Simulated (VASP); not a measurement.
# Ru (Im-3m) in VASP: relaxation of cell and atoms with PBEsol

Aim: the relaxation of cell and atoms of Ru with PBEsol.

Everything below comes from runs of VASP 6.6.1. Logs are shortened: lines on timing, memory, paths and dates and some standing lists are left out, and cuts for length are marked.

### 1 The cell of the first run

The structure is cubic, space group Im-3m (No. 229). The conventional cell has a = 2.987 Å, b = 2.987 Å, c = 2.987 Å, α = 90.00°, β = 90.00°, γ = 90.00°. Ru (site symmetry m-3m) has 14 Ru at 2.59 to 2.99 Å within 3.4 Å.

This isn't the form of Ru at room conditions, which is hcp.

### 2 Relaxation of cell and atoms, PBEsol

File INCAR:

```
PREC = Accurate ; ENCUT = 500
EDIFF = 1E-7 ; ISMEAR = -1
SIGMA = 0.1 ; LREAL = False
LASPH = True ; NELM = 120
ALGO = Normal ; ISIF = 3
LWAVE = False ; LCHARG = False
GGA = PS ; IBRION = 2
NSW = 60 ; EDIFFG = -0.005
GGA_COMPAT = False ; NELMIN = 4
```

File KPOINTS:

```
Automatic mesh
0
Gamma
  21 21 21
```

File POSCAR:

```
Ru
1.0
   -1.4933408513      1.4933408513      1.4933408513
    1.4933408513     -1.4933408513      1.4933408513
    1.4933408513      1.4933408513     -1.4933408513
Ru
1
Direct
    0.0000000000      0.0000000000      0.0000000000
```

Potentials or basis: VASP PAW PBE potentials, release 64 (Ru_pv).

On the command line:

```console
$ cat potpaw_PBE.64/Ru_pv/POTCAR > POTCAR
$ mpirun -np 1 vasp_std > vasp.out
```

OUTCAR:

```text
PREC = Accurate
   ENCUT = 500
   EDIFF = 1E-7
   ISMEAR = -1
   LREAL = False
   LASPH = True
   NELM = 120
   ISIF = 3
   GGA = PS
   IBRION = 2
   NSW = 60
   EDIFFG = -0.005
   NELMIN = 4

 ion  position               nearest neighbor table
   1  0.000  0.000  0.000-

  LATTYP: Found a body centered cubic cell.
 ALAT       =     2.9866817026

  Lattice vectors:

 A1 = (  -1.4933408513,   1.4933408513,   1.4933408513)
 A2 = (   1.4933408513,  -1.4933408513,   1.4933408513)
 A3 = (   1.4933408513,   1.4933408513,  -1.4933408513)

Analysis of symmetry for initial positions (statically):
=====================================================================
 Subroutine PRICEL returns:
 Original cell was already a primitive cell.

 Routine SETGRP: Setting up the symmetry group for a
 body centered cubic supercell.

 Subroutine GETGRP returns: Found 48 space group operations
 (whereof 48 operations were pure point group operations)
 out of a pool of 48 trial point group operations.

The static configuration has the point symmetry O_h .

Analysis of symmetry for dynamics (positions and initial velocities):
=====================================================================
 Subroutine PRICEL returns:
 Original cell was already a primitive cell.

 Routine SETGRP: Setting up the symmetry group for a
 body centered cubic supercell.

 Subroutine GETGRP returns: Found 48 space group operations
 (whereof 48 operations were pure point group operations)
 out of a pool of 48 trial point group operations.

The dynamic configuration has the point symmetry O_h .

 Subroutine INISYM returns: Found 48 space group operations
 (whereof 48 operations are pure point group operations),
 and found     1 'primitive' translations

----------------------------------------------------------------------------------------

                                     Primitive cell

  volume of cell :      13.3210

  direct lattice vectors                    reciprocal lattice vectors
    -1.493340851  1.493340851  1.493340851     0.000000000  0.334819743  0.334819743
     1.493340851 -1.493340851  1.493340851     0.334819743  0.000000000  0.334819743
     1.493340851  1.493340851 -1.493340851     0.334819743  0.334819743  0.000000000

  length of vectors
     2.586542227  2.586542227  2.586542227     0.473506621  0.473506621  0.473506621

  position of ions in fractional coordinates (direct lattice)
     0.000000000  0.000000000  0.000000000

  ion indices of the primitive-cell ions
   primitive index   ion index
                 1           1

----------------------------------------------------------------------------------------

 KPOINTS: Automatic mesh

Automatic generation of k-mesh.
 Grid dimensions read from file:
 generate k-points for:   21   21   21

 Generating k-lattice:

  Cartesian coordinates                     Fractional coordinates (reciprocal lattice)
     0.000000000  0.015943797  0.015943797     0.047619048  0.000000000  0.000000000
     0.015943797  0.000000000  0.015943797     0.000000000  0.047619048  0.000000000
     0.015943797  0.015943797  0.000000000     0.000000000  0.000000000  0.047619048

  Length of vectors
     0.022547934  0.022547934  0.022547934

  Shift w.r.t. Gamma in fractional coordinates (k-lattice)
     0.000000000  0.000000000  0.000000000

 Subroutine IBZKPT returns following result:
 ===========================================

 Found    286 irreducible k-points:

 Following reciprocal coordinates:
            Coordinates               Weight
  0.000000  0.000000  0.000000      1.000000
  0.047619  0.000000  0.000000     12.000000
  0.095238  0.000000  0.000000     12.000000
  0.142857  0.000000  0.000000     12.000000
  0.190476  0.000000  0.000000     12.000000
  0.238095  0.000000  0.000000     12.000000
[... 16 lines left out ...]
  0.142857  0.095238  0.000000     48.000000
  0.190476  0.095238  0.000000     48.000000
 [... further k-points ...]
   k-points           NKPTS =    286   k-points in BZ     NKDIM =    286   number of bands    NBANDS=     11
   number of dos      NEDOS =    301   number of ions     NIONS =      1
   total plane-waves  NPLWV =   8000
   dimension x,y,z NGX =    20 NGY =   20 NGZ =   20
   dimension x,y,z NGXF=    40 NGYF=   40 NGZF=   40
   ions per type =               1
   NGX,Y,Z   is equivalent  to a cutoff of  12.85, 12.85, 12.85 a.u.
   NGXF,Y,Z  is equivalent  to a cutoff of  25.71, 25.71, 25.71 a.u.
 SYSTEM =  unknown system
   PREC   = accura    normal or accurate (medium, high low for compatibility)
   ISTART =      0    job   : 0-new  1-cont  2-samecut
   ICHARG =      2    charge: 1-file 2-atom 10-const
   ISPIN  =      1    spin polarized calculation?
   LNONCOLLINEAR =      F non collinear calculations
   LSORBIT =      F    spin-orbit coupling
   LASPH  =      T    aspherical Exc in radial PAW
   ENCUT  =  500.0 eV  36.75 Ry    6.06 a.u.   4.72  4.72  4.72*2*pi/ulx,y,z
   NELM   =    120;   NELMIN=  4; NELMDL= -5     # of ELM steps
   EDIFF  = 0.1E-06   stopping-criterion for ELM
   LREAL  =      F    real-space projection
   EDIFFG = -.5E-02   stopping-criterion for IOM
   NSW    =     60    number of steps for IOM
   IBRION =      2    ionic relax: 0-MD 1-quasi-New 2-CG
   NFREE  =      1    steps in history (QN), initial steepest desc. (CG)
   ISIF   =      3    stress and relaxation
   ISYM   =      2    0-nonsym 1-usesym 2-fastsym
   POTIM  = 0.5000    time-step for ionic-motion
   TEBEG  =    0.0;   TEEND  =   0.0 temperature during run
   PSTRESS=    0.0 pullay stress
   NELECT =      14.0000    total number of electrons
   NUPDOWN=      -1.0000    fix difference up-down
   EMIN   =  10.00;   EMAX   =-10.00  energy-range for DOS
   EFERMI =   0.00;   METHOD = LEGACY
   ISMEAR =    -1;   SIGMA  =   0.10  broadening in eV -4-tet -1-fermi 0-gaus
   EFERMI_NEDOS =   21; number of points for ismear=-14 and -15
   IALGO  =     38    algorithm
   IMIX   =      4    mixing-type and parameters
     AMIX     =   0.40;   BMIX     =  1.00
     AMIX_MAG =   1.60;   BMIX_MAG =  1.00
  volume/ion in A,a.u.               =      13.32        89.89
  Fermi-wavevector in a.u.,A,eV,Ry     =   1.664454  3.145363 37.693695  2.770408
  Thomas-Fermi vector in A             =   2.750995
   LORBIT       =      0    0 simple, 1 ext, 2 COOP (PROOUT), +10 PAW based schemes
   GGA     = PS    functional components
   LHFCALC =     F    Hartree Fock is set to
   AEXX    =    0.0000 exact exchange contribution
   IVDW    =     0    specifies the selected vdW correction
   LEPSILON=     F    determine dielectric tensor
   LRPA    =     F    only Hartree local field effects (RPA)
 conjugate gradient relaxation of ions
 non-spin polarized calculation
  energy-cutoff  :      500.00
  volume of cell :       13.32
 maximum number of plane-waves:       370
   NGX =  9   NGY =  9   NGZ =  9

--------------------------------------- Ionic step        1  -------------------------------------------

 number of electron      13.9999996 magnetization

 Free energy of the ion-electron system (eV)
  ---------------------------------------------------
  ext. energy  EPLUGINS =         0.00000000
  ---------------------------------------------------
  free energy    TOTEN  =        -9.52581313 eV

  energy without entropy =       -9.46819663  energy(sigma->0) =       -9.49700488

------------------------ aborting loop because EDIFF is reached ----------------------------------------

  FORCE on cell =-STRESS in cart. coord.  units (eV):
  Direction    XX          YY          ZZ          XY          YZ          ZX
  --------------------------------------------------------------------------------------
  -------------------------------------------------------------------------------------
  Total        0.9185119      0.9185119      0.9185119      0.0000000      0.0000000     -0.0000000
  in kB      110.4736066    110.4736066    110.4736066      0.0000000      0.0000000     -0.0000000
  external PRESSURE =     110.4736066 kB  Pullay stress =       0.0000000 kB
[... 90 lines left out ...]
  energy  without entropy=       -9.4795026825  energy(sigma->0) =       -9.51004844

--------------------------------------- Ionic step        4  -------------------------------------------

 number of electron      13.9999996 magnetization

 Free energy of the ion-electron system (eV)
  ---------------------------------------------------
  ext. energy  EPLUGINS =         0.00000000
  ---------------------------------------------------
  free energy    TOTEN  =        -9.54061812 eV

  energy without entropy =       -9.47965840  energy(sigma->0) =       -9.51013826

 E-fermi :  12.6132     XC(G=0): -14.1845

 val. band max:       12.6027025941   @ k =   0.1429   0.0476   0.0000
 cond. band min:      12.6161323651   @ k =   0.1905   0.0476   0.0476
 fundamental gap:      0.0134297710
 Fermi energy:        12.6132328272

 k-point     1 :       0.0000    0.0000    0.0000
  band No.  band energies     occupation
      1     -29.9019      2.00000
      2     -29.9019      2.00000
      3     -29.9019      2.00000
      4       4.4611      2.00000
      5       9.7423      2.00000
      6       9.7423      2.00000
      7       9.7423      2.00000
      8      12.5150      1.45531
      9      12.5150      1.45531
     10      22.9946      0.00000
     11      29.7267      0.00000
[... 309 lines left out ...]
 k-point    24 :       0.1905    0.0952    0.0000
  band No.  band energies     occupation
      1     -30.4289      2.00000
      2     -30.0618      2.00000
      3     -29.9354      2.00000
      4       6.6021      2.00000
      5       8.8737      2.00000
      6       9.3964      2.00000
      7      11.8394      1.99913
      8      12.2424      1.95214
      9      12.8175      0.22959
     10      22.9936      0.00000
     11      29.3932      0.00000

 [... further k-points ...]

------------------------ aborting loop because EDIFF is reached ----------------------------------------

  FORCE on cell =-STRESS in cart. coord.  units (eV):
  Direction    XX          YY          ZZ          XY          YZ          ZX
  --------------------------------------------------------------------------------------
  -------------------------------------------------------------------------------------
  Total       -0.0018938     -0.0018938     -0.0018938     -0.0000000      0.0000000      0.0000000
  in kB       -0.2204176     -0.2204176     -0.2204176     -0.0000000      0.0000000      0.0000000
  external PRESSURE =      -0.2204176 kB  Pullay stress =       0.0000000 kB
[... 16 lines left out ...]
  FREE ENERGIE OF THE ION-ELECTRON SYSTEM (eV)
  ---------------------------------------------------
  free  energy   TOTEN  =        -9.5406181244 eV

  energy  without entropy=       -9.4796583972  energy(sigma->0) =       -9.51013826

 reached required accuracy - stopping structural energy minimisation
```

It took 2.4 min on 1 thread of Intel Xeon 8481C, shared host; peak memory 0.17 GiB.

What came out:

| Quantity | Value |
| --- | --- |
| Free energy | -9.5406 eV |
| Relaxed volume | 13.77 Å³/atom |
| Relaxed cell | a = 2.615 Å, b = 2.615 Å, c = 2.615 Å, α = 109.47°, β = 109.47°, γ = 109.47° |
| Space group after relaxing (to 0.1 Å) | Im-3m (No. 229) |
| Energy gained by relaxing | 14.8 meV/atom |
| Ionic steps | 4 |
| Pressure after relaxing | 0.0 GPa |
| Band gap on the k mesh | zero (bands 7 and 8 overlap by 3.50 eV) |

Step by step:
```tsv
step	energy change (eV)	largest force (eV/Å)	pressure (GPa)	volume (Å³)
1	0.0000	0.0000	11.05	13.32
2	0.1008	0.0000	-23.94	15.17
3	-0.0148	0.0000	-0.41	13.78
4	-0.0148	0.0000	-0.02	13.77
```

Final structure:
```
Ru
1.0
    -1.50978    1.50978    1.50978
     1.50978   -1.50978    1.50978
     1.50978    1.50978   -1.50978
Ru
1
Direct
  0.00000 0.00000 0.00000
```

Caveat: the PAW data sets were made with another functional, which shifts forces and pressure a little.
